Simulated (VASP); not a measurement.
Zr3H, 4 atoms in the cell. The cell holds a slab with vacuum, 4 atoms: a = 3.096 Å, b = 3.096 Å, c = 21.832 Å, α = 90.00°, β = 90.00°, γ = 109.47°. 

```yaml
Program: VASP 6.6.1
Task: single point
Functional: PBE
Potentials_or_basis: VASP PAW PBE potentials, release 64 (Zr_sv, H)
Cutoff: 400 eV
k_mesh: 9 × 9 × 1
Occupations: gaussian, width 0.1 eV
Spin: no spin polarisation
Dipole_correction: yes
Further_INCAR_settings: ALGO = Normal; EDIFF = 1e-06; NBANDS = 26; NELMDL = -8
```

Potentials or basis: VASP PAW PBE potentials, release 64 (Zr_sv, H).

Command:

```console
$ cat potpaw_PBE.64/Zr_sv/POTCAR potpaw_PBE.64/H/POTCAR > POTCAR
$ mpirun -np 1 vasp_std > vasp.out
```

Hardware: 1 thread of Intel(R) Xeon(R) Processor (Emerald Rapids), with other jobs on the host.

Problem. How long does it take, and how much memory?

Solution. Wall time 2.5 min on 1 thread of Intel(R) Xeon(R) Processor (Emerald Rapids), on a shared host, peak memory 0.26 GiB. Counts: scf iterations 31, k points 25.
